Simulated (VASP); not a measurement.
Crystal: PtC2.

```
Pt C
1.0
     3.32641    0.00000    0.00000
     0.00000    3.32641    0.00000
     0.00000    0.00000    4.70425
Pt C
1 2
Cartesian
  0.0000 0.0000 0.0000
  1.6632 0.0000 1.1761
  0.0000 1.6632 3.5282
```

This cell differs from its parent crystal: atoms taken out.

| Item | Value |
| --- | --- |
| Program | VASP 6.6.1 |
| Task | relaxation of cell and atoms |
| Functional | PBE |
| Potentials or basis | VASP PAW PBE potentials, release 64 (Pt, C) |
| Cutoff | 600 eV |
| k mesh | 6 × 6 × 4 |
| Occupations | gaussian, width 0.1 eV |
| Spin | no spin polarisation |

At the start: pressure -13.4 GPa; volume 17.35 Å³/atom.

Question: Where does the relaxation end?

Answer: Over 15 steps the energy falls by 110.3 meV/atom and the volume is 16.55 Å³/atom (-4.6 %); space group P-4m2 (No. 115, to 0.1 Å) before and after.

Step by step:
| step | energy change (eV) | largest force (eV/Å) | pressure (GPa) | volume (Å³) |
| --- | --- | --- | --- | --- |
| 1 | 0.0000 | 1.7198 | -13.40 | 52.05 |
| 2 | 0.1618 | 2.7196 | 26.66 | 41.86 |
| 3 | -0.3168 | 0.1569 | -0.29 | 46.98 |
| 4 | -0.3172 | 0.1046 | 0.16 | 46.86 |
| 5 | -0.3171 | 0.0621 | 0.54 | 46.76 |
| 6 | -0.3186 | 0.0487 | 0.57 | 46.91 |
| 7 | -0.3223 | 0.0088 | 0.67 | 47.37 |
| 8 | -0.3271 | 0.0718 | 0.93 | 48.28 |
| 9 | -0.3285 | 0.0456 | -0.11 | 48.72 |
| 10 | -0.3285 | 0.0501 | -0.17 | 48.74 |
| 11 | -0.3288 | 0.0539 | -0.21 | 48.84 |
| 12 | -0.3295 | 0.0639 | -0.33 | 49.11 |
| 13 | -0.3303 | 0.0849 | -0.57 | 49.66 |
| 14 | -0.3308 | 0.0461 | -0.24 | 49.65 |
| 15 | -0.3310 | 0.0086 | 0.07 | 49.64 |

Final structure:
```cif
data_structure
_symmetry_space_group_name_H-M 'P 1'
_symmetry_Int_Tables_number 1
_cell_length_a 3.1959
_cell_length_b 3.1959
_cell_length_c 4.8596
_cell_angle_alpha 90.000
_cell_angle_beta 90.000
_cell_angle_gamma 90.000
_cell_volume 49.64
loop_
_atom_site_label
_atom_site_type_symbol
_atom_site_fract_x
_atom_site_fract_y
_atom_site_fract_z
_atom_site_occupancy
Pt1 Pt 0.00000 0.00000 0.00000 1
C1 C 0.50000 0.00000 0.22821 1
C2 C 0.00000 0.50000 0.77179 1
```

Caveat: the cell differs from its parent crystal (atoms taken out).

Cost: the PBE cell relaxation behind this (3 atoms in its input) took 82 s of wall time on one MPI rank of Intel Xeon 6975P-C (Granite Rapids). Command: `mpirun -np 1 vasp_std > vasp.out`. The host was shared, so the time is rough.
